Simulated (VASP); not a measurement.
# SiGe20H14 in VASP: notebook

SiGe20H14 is run at these levels: LDA; tasks: single point.

Program: VASP 6.6.1. These are calculated values, not measurements. Logs are shortened: lines on timing, memory, paths and dates and some standing lists are left out, and cuts for length are marked.

**1. The cell of the first run**

The cell holds a slab with vacuum, 35 atoms: a = 8.004 Å, b = 8.004 Å, c = 18.598 Å, α = 90.00°, β = 90.00°, γ = 90.00°.

**2. Single point, LDA**

INCAR reads:

```
PREC = Accurate
ENCUT = 410
EDIFF = 1E-6
ISMEAR = -1
SIGMA = 0.05
LREAL = Auto
LASPH = True
NELM = 120
ALGO = Normal
ISIF = 2
LWAVE = False
LCHARG = False
GGA = CA
NBANDS = 172
GGA_COMPAT = False
NELMDL = -8
```

KPOINTS reads:

```
regular mesh
0
Gamma
  1 1 1
```

POSCAR reads:

```
SiGe20H14
1.0
    8.0044490000      0.0000000000      0.0000000000
    0.0000000000      8.0044490000      0.0000000000
    0.0000000000      0.0000000000     18.5975550000
H Ge Si
14 20 1
Direct
    0.4080105951      0.0000000000      0.0537705091
    0.0919863441      0.0000000000      0.0537705091
    0.9080075343      0.0000000000      0.0537705091
    0.5919832833      0.0000000000      0.0537705091
    0.4080105951      0.4999969392      0.0537705091
    0.0919863441      0.4999969392      0.0537705091
    0.9080075343      0.4999969392      0.0537705091
    0.5919832833      0.4999969392      0.0537705091
    0.2808812949      0.4573831378      0.4498548331
    0.7952952164      0.4517362782      0.4441282739
    0.4807951178      0.3105148149      0.5329248925
    0.2385548337      0.1871709096      0.5986109464
    0.3471319512      0.0820543675      0.4786274325
    0.4819069995      0.0275471803      0.5950889781
    0.2499984696      0.0000000000      0.1018628524
    0.7499954088      0.0000000000      0.1018628524
    0.2499984696      0.4999969392      0.1018628524
    0.7499954088      0.4999969392      0.1018628524
    0.2863907310      0.2447638807      0.1688770379
    0.7713710213      0.2444640474      0.1693502183
    0.2311339606      0.7433366119      0.1776685161
    0.7441736464      0.7453854725      0.1748186791
    0.0203261961      0.2589559881      0.2287720079
    0.5408492202      0.2599179531      0.2384506996
   -0.0172653983      0.7405131821      0.2531300485
    0.4896776780      0.7584532052      0.2399885361
   -0.0548944718     -0.0301082560      0.3413029293
    0.4609686438      0.0089200393      0.3129174776
   -0.0278969858      0.4780216602      0.3115947231
    0.4995846685      0.5117529014      0.3117667887
    0.2023874473      0.1218947113      0.3332642382
    0.6925273682      0.0505718757      0.4025421621
    0.2470626023      0.4213406819      0.3693818892
    0.7289196296      0.3634478775      0.3808242535
    0.3792515887      0.1487547738      0.5538953911
```

Potentials or basis: VASP PAW LDA potentials, release 64 (H, Ge_d, Si).

Started as:

```sh
$ cat potpaw_LDA.64/H/POTCAR potpaw_LDA.64/Ge_d/POTCAR potpaw_LDA.64/Si/POTCAR > POTCAR
$ mpirun -np 1 vasp_gam > vasp.out
```

OUTCAR:

```text
PREC = Accurate
   ENCUT = 410
   EDIFF = 1E-6
   ISMEAR = -1
   LREAL = Auto
   LASPH = True
   NELM = 120
   ISIF = 2
   GGA = CA
   NELMDL = -8

 ion  position               nearest neighbor table
   1  0.408  0.000  0.054-  15 1.55
   2  0.092  0.000  0.054-  15 1.55
   3  0.908  0.000  0.054-  16 1.55
   4  0.592  0.000  0.054-  16 1.55
   5  0.408  0.500  0.054-  17 1.55
   6  0.092  0.500  0.054-  17 1.55
   7  0.908  0.500  0.054-  18 1.55
   8  0.592  0.500  0.054-  18 1.55
   9  0.281  0.457  0.450-  33 1.55
  10  0.795  0.452  0.444-  34 1.47
  11  0.481  0.311  0.533-  35 1.58
  12  0.239  0.187  0.599-  35 1.43
  13  0.347  0.082  0.479-  35 1.52
  14  0.482  0.028  0.595-  35 1.48
  15  0.250  0.000  0.102-   1 1.55   2 1.55  19 2.34  21 2.50
  16  0.750  0.000  0.102-   4 1.55   3 1.55  20 2.33  22 2.45
  17  0.250  0.500  0.102-   5 1.55   6 1.55  21 2.41  19 2.41
  18  0.750  0.500  0.102-   8 1.55   7 1.55  22 2.39  20 2.41
  19  0.286  0.245  0.169-  15 2.34  23 2.41  17 2.41  24 2.42
  20  0.771  0.244  0.169-  24 2.25  23 2.28  16 2.33  18 2.41
  21  0.231  0.743  0.178-  26 2.38  17 2.41  25 2.43  15 2.50
  22  0.744  0.745  0.175-  26 2.37  18 2.39  25 2.40  16 2.45
  23  0.020  0.259  0.229-  20 2.28  29 2.37  19 2.41  31 2.67
  24  0.541  0.260  0.238-  20 2.25  19 2.42  30 2.46  28 2.52
  25  0.983  0.741  0.253-  29 2.37  22 2.40  21 2.43  27 2.48
  26  0.490  0.758  0.240-  22 2.37  21 2.38  30 2.38  28 2.43
  27  0.945  0.970  0.341-  31 2.40  32 2.41  25 2.48
  28  0.461  0.009  0.313-  31 2.29  26 2.43  32 2.51  24 2.52
  29  0.972  0.478  0.312-  23 2.37  25 2.37  33 2.49  34 2.51
  30  0.500  0.512  0.312-  26 2.38  33 2.40  24 2.46  34 2.54
  31  0.202  0.122  0.333-  28 2.29  27 2.40  33 2.51  23 2.67
  32  0.693  0.051  0.403-  27 2.41  28 2.51  34 2.55
  33  0.247  0.421  0.369-   9 1.55  30 2.40  29 2.49  31 2.51
  34  0.729  0.363  0.381-  10 1.47  29 2.51  30 2.54  32 2.55
  35  0.379  0.149  0.554-  12 1.43  14 1.48  13 1.52  11 1.58

  LATTYP: Found a simple tetragonal cell.
 ALAT       =     8.0044490000
 C/A-ratio  =     2.3234022729

  Lattice vectors:

 A1 = (   8.0044490000,   0.0000000000,   0.0000000000)
 A2 = (   0.0000000000,   8.0044490000,   0.0000000000)
 A3 = (   0.0000000000,   0.0000000000,  18.5975550000)

Analysis of symmetry for initial positions (statically):
=====================================================================
 Subroutine PRICEL returns:
 Original cell was already a primitive cell.

 Routine SETGRP: Setting up the symmetry group for a
 simple tetragonal supercell.

 Subroutine GETGRP returns: Found  1 space group operations
 (whereof  1 operations were pure point group operations)
 out of a pool of 16 trial point group operations.

The static configuration has the point symmetry C_1 .

Analysis of symmetry for dynamics (positions and initial velocities):
=====================================================================
 Subroutine PRICEL returns:
 Original cell was already a primitive cell.

 Routine SETGRP: Setting up the symmetry group for a
 simple tetragonal supercell.

 Subroutine GETGRP returns: Found  1 space group operations
 (whereof  1 operations were pure point group operations)
 out of a pool of 16 trial point group operations.

The dynamic configuration has the point symmetry C_1 .

 Subroutine INISYM returns: Found  1 space group operations
 (whereof  1 operations are pure point group operations),
 and found     1 'primitive' translations

----------------------------------------------------------------------------------------

                                     Primitive cell

  volume of cell :    1191.5677

  direct lattice vectors                    reciprocal lattice vectors
     8.004449000  0.000000000  0.000000000     0.124930523  0.000000000  0.000000000
     0.000000000  8.004449000  0.000000000     0.000000000  0.124930523  0.000000000
     0.000000000  0.000000000 18.597555000     0.000000000  0.000000000  0.053770509

  length of vectors
     8.004449000  8.004449000 18.597555000     0.124930523  0.124930523  0.053770509

  position of ions in fractional coordinates (direct lattice)
     0.408010595  0.000000000  0.053770509
     0.091986344  0.000000000  0.053770509
     0.908007534  0.000000000  0.053770509
     0.591983283  0.000000000  0.053770509
     0.408010595  0.499996939  0.053770509
     0.091986344  0.499996939  0.053770509
[... 27 lines left out ...]
     0.728919630  0.363447878  0.380824254
     0.379251589  0.148754774  0.553895391

  ion indices of the primitive-cell ions
   primitive index   ion index
                 1           1
                 2           2
                 3           3
                 4           4
                 5           5
                 6           6
[... 27 lines left out ...]
                34          34
                35          35

----------------------------------------------------------------------------------------

 KPOINTS: regular mesh

Automatic generation of k-mesh.
 Grid dimensions read from file:
 generate k-points for:    1    1    1

 Generating k-lattice:

  Cartesian coordinates                     Fractional coordinates (reciprocal lattice)
     0.124930523  0.000000000  0.000000000     1.000000000  0.000000000  0.000000000
     0.000000000  0.124930523  0.000000000     0.000000000  1.000000000  0.000000000
     0.000000000  0.000000000  0.053770509     0.000000000  0.000000000  1.000000000

  Length of vectors
     0.124930523  0.124930523  0.053770509

  Shift w.r.t. Gamma in fractional coordinates (k-lattice)
     0.000000000  0.000000000  0.000000000

 Subroutine IBZKPT returns following result:
 ===========================================

 Found      1 irreducible k-points:

 Following reciprocal coordinates:
            Coordinates               Weight
  0.000000  0.000000  0.000000      1.000000
   k-points           NKPTS =      1   k-points in BZ     NKDIM =      1   number of bands    NBANDS=    172
   number of dos      NEDOS =    301   number of ions     NIONS =     35
   total plane-waves  NPLWV = 367416
   dimension x,y,z NGX =    54 NGY =   54 NGZ =  126
   dimension x,y,z NGXF=   108 NGYF=  108 NGZF=  252
   ions per type =              14  20   1
   NGX,Y,Z   is equivalent  to a cutoff of  11.22, 11.22, 11.26 a.u.
   NGXF,Y,Z  is equivalent  to a cutoff of  22.43, 22.43, 22.53 a.u.
 SYSTEM =  unknown system
   PREC   = accura    normal or accurate (medium, high low for compatibility)
   ISTART =      0    job   : 0-new  1-cont  2-samecut
   ICHARG =      2    charge: 1-file 2-atom 10-const
   ISPIN  =      1    spin polarized calculation?
   LNONCOLLINEAR =      F non collinear calculations
   LSORBIT =      F    spin-orbit coupling
   LASPH  =      T    aspherical Exc in radial PAW
   ENCUT  =  410.0 eV  30.13 Ry    5.49 a.u.  13.22 13.22 30.70*2*pi/ulx,y,z
   NELM   =    120;   NELMIN=  2; NELMDL= -8     # of ELM steps
   EDIFF  = 0.1E-05   stopping-criterion for ELM
   LREAL  =      T    real-space projection
   EDIFFG = 0.1E-04   stopping-criterion for IOM
   NSW    =      0    number of steps for IOM
   IBRION =     -1    ionic relax: 0-MD 1-quasi-New 2-CG
   NFREE  =      0    steps in history (QN), initial steepest desc. (CG)
   ISIF   =      2    stress and relaxation
   ISYM   =      2    0-nonsym 1-usesym 2-fastsym
   POTIM  = 0.5000    time-step for ionic-motion
   TEBEG  =    0.0;   TEEND  =   0.0 temperature during run
   PSTRESS=    0.0 pullay stress
   NELECT =     298.0000    total number of electrons
   NUPDOWN=      -1.0000    fix difference up-down
   EMIN   =  10.00;   EMAX   =-10.00  energy-range for DOS
   EFERMI =   0.00;   METHOD = LEGACY
   ISMEAR =    -1;   SIGMA  =   0.05  broadening in eV -4-tet -1-fermi 0-gaus
   EFERMI_NEDOS =   21; number of points for ismear=-14 and -15
   IALGO  =     38    algorithm
   IMIX   =      4    mixing-type and parameters
     AMIX     =   0.40;   BMIX     =  1.00
     AMIX_MAG =   1.60;   BMIX_MAG =  1.00
  volume/ion in A,a.u.               =      34.04       229.75
  Fermi-wavevector in a.u.,A,eV,Ry     =   1.031432  1.949124 14.474590  1.063852
  Thomas-Fermi vector in A             =   2.165580
   LORBIT       =      0    0 simple, 1 ext, 2 COOP (PROOUT), +10 PAW based schemes
   GGA     = CA    functional components
   LHFCALC =     F    Hartree Fock is set to
   AEXX    =    0.0000 exact exchange contribution
   IVDW    =     0    specifies the selected vdW correction
   LEPSILON=     F    determine dielectric tensor
   LRPA    =     F    only Hartree local field effects (RPA)
 non-spin polarized calculation
  energy-cutoff  :      410.00
  volume of cell :     1191.57
 maximum number of plane-waves:     11223
 NGX is ok and might be reduce to    54

 number of electron     298.0000134 magnetization

 Free energy of the ion-electron system (eV)
  ---------------------------------------------------
  ext. energy  EPLUGINS =         0.00000000
  ---------------------------------------------------
  free energy    TOTEN  =      -143.44831671 eV

  energy without entropy =     -143.44817800  energy(sigma->0) =     -143.44824735

 E-fermi :  -0.7673     XC(G=0):  -5.3474

 val. band max:       -1.2503333696   @ k =   0.0000   0.0000   0.0000
 cond. band min:      -0.2849832810   @ k =   0.0000   0.0000   0.0000
 fundamental gap:      0.9653500886
 Fermi energy:        -0.7673174646

 k-point     1 :       0.0000    0.0000    0.0000
  band No.  band energies     occupation
      1     -25.7049      2.00000
      2     -25.6693      2.00000
      3     -25.6488      2.00000
      4     -25.6307      2.00000
      5     -25.6151      2.00000
      6     -25.6060      2.00000
[... 153 lines left out ...]
    160       1.6974      0.00000
    161       1.8257      0.00000
 [bands above 161 left out]

------------------------ aborting loop because EDIFF is reached ----------------------------------------

  FORCE on cell =-STRESS in cart. coord.  units (eV):
  Direction    XX          YY          ZZ          XY          YZ          ZX
  --------------------------------------------------------------------------------------
  -------------------------------------------------------------------------------------
  Total       26.4185304      6.1399455      3.3341840     -1.1627418      6.0650591     -1.6719990
  in kB       35.5222529      8.2557468      4.4831308     -1.5634181      8.1550548     -2.2481634
  external PRESSURE =      16.0870435 kB  Pullay stress =       0.0000000 kB

 VOLUME and BASIS-vectors are now :
 -----------------------------------------------------------------------------
  energy-cutoff  :      410.00
  volume of cell :     1191.57
      direct lattice vectors                 reciprocal lattice vectors
     8.004449000  0.000000000  0.000000000     0.124930523  0.000000000  0.000000000
     0.000000000  8.004449000  0.000000000     0.000000000  0.124930523  0.000000000
     0.000000000  0.000000000 18.597555000     0.000000000  0.000000000  0.053770509

 POSITION                                       TOTAL-FORCE (eV/Angst)
 -----------------------------------------------------------------------------------
      3.26590      0.00000      1.00000        -0.541421     -0.340474      0.069328
      0.73630      0.00000      1.00000         0.529016      0.177172      0.132185
      7.26810      0.00000      1.00000        -0.598609     -0.099181      0.049264
      4.73850      0.00000      1.00000         0.503068      0.077087      0.140198
      3.26590      4.00220      1.00000        -0.516738      0.341902     -0.039608
      0.73630      4.00220      1.00000         0.500758     -0.090802      0.015736
[... 27 lines left out ...]
      5.83460      2.90920      7.08240        -0.089690      0.137306     -1.335267
      3.03570      1.19070     10.30110         1.756104      0.697699     -1.422288
 -----------------------------------------------------------------------------------
    total drift:                                0.005135     -0.004963      0.010809

  FREE ENERGIE OF THE ION-ELECTRON SYSTEM (eV)
  ---------------------------------------------------
  free  energy   TOTEN  =      -143.4483167051 eV

  energy  without entropy=     -143.4481780004  energy(sigma->0) =     -143.44824735
```

It took 10 min on 1 thread of Intel Xeon (Emerald Rapids), shared host; peak memory 0.55 GiB.

What came out:

```yaml
Free_energy: -143.4483 eV
Largest_force: 2.365 eV/Å
Band_gap_on_the_k_mesh: 0.97 eV
```

Forces in eV/Å, atoms in the order of the input:
```
H   -0.541 -0.340  0.069
H    0.529  0.177  0.132
H   -0.599 -0.099  0.049
H    0.503  0.077  0.140
H   -0.517  0.342 -0.040
H    0.501 -0.091  0.016
H   -0.533  0.175  0.053
H    0.473 -0.175  0.189
H   -0.189 -0.198  0.122
H    0.228  0.630  1.445
H   -0.506 -0.837  0.546
H   -1.068  0.316  0.371
H   -0.316 -0.096  0.388
H    0.198 -0.063 -0.026
Ge  -0.140 -0.870 -0.256
Ge   0.017 -0.787 -0.651
Ge  -0.144 -0.328 -0.283
Ge   0.264 -0.188 -0.472
Ge  -0.116  0.922 -0.155
Ge   0.528 -0.109 -0.983
Ge   0.218  0.460 -0.310
Ge   0.030  0.636 -0.200
Ge   1.381 -0.214  0.781
Ge  -1.888 -0.170  1.116
Ge   0.100  0.063  0.147
Ge  -0.274  0.326  0.745
Ge   0.340  0.239 -0.419
Ge   1.066 -0.082 -0.840
Ge   0.732 -0.318  0.716
Ge   0.169 -0.954  0.348
Ge  -0.866  0.380 -0.016
Ge  -0.334  0.249  0.527
Ge  -0.912  0.093 -0.493
Ge  -0.090  0.137 -1.335
Si   1.756  0.698 -1.422
```

Levels at points of the mesh, in eV from the valence-band top:
```tsv
k point	band 147	band 148	band 149	band 150	band 151	band 152
(0.00, 0.00, 0.00)	-0.38	-0.21	0.00	0.97	1.26	1.36
```

Caveat: the k points lie up to 0.78 Å⁻¹ apart; the atoms stand as in a frame of molecular dynamics; there is no dipole correction, which matters where the two faces differ.

[end of part 1 of 2]
